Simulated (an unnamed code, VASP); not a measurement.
NiIr2 in VASP and in the unnamed code

```
CELL_PARAMETERS angstrom
0.00000 2.48825 2.48825
2.48825 0.00000 2.48825
2.48825 2.48825 0.00000
ATOMIC_POSITIONS crystal
Ni 0.00000 0.00000 0.00000
Ir 0.25000 0.25000 0.25000
Ir 0.75000 0.75000 0.75000
```

Alike in both runs: task single point; functional r2SCAN; k mesh 12 × 12 × 12; no spin polarisation.

```csv
,VASP,unnamed code
version,VASP 6.6.1,unnamed code
potentials or method,"VASP PAW PBE potentials, release 64 (Ni, Ir)",PAW plane waves
plane-wave cutoff (eV),660,500
occupations,"fermi-dirac, width 0.1 eV",fermi-dirac
valence electrons in the cell,28,52
```

The unnamed code gave:

- pressure (GPa): 219.5

Q: What did VASP give for the same quantities?

A: Pressure (GPa): 224.6.

VASP's potentials were made for PBE, not for r2SCAN. Both programs put the cell under a high pressure, so it lies far from rest at this level. VASP's potentials hold 28 valence electrons a cell and the unnamed code's 52, so a difference there can come from the potentials and not from the codes.

Neither program's run includes spin-orbit coupling.
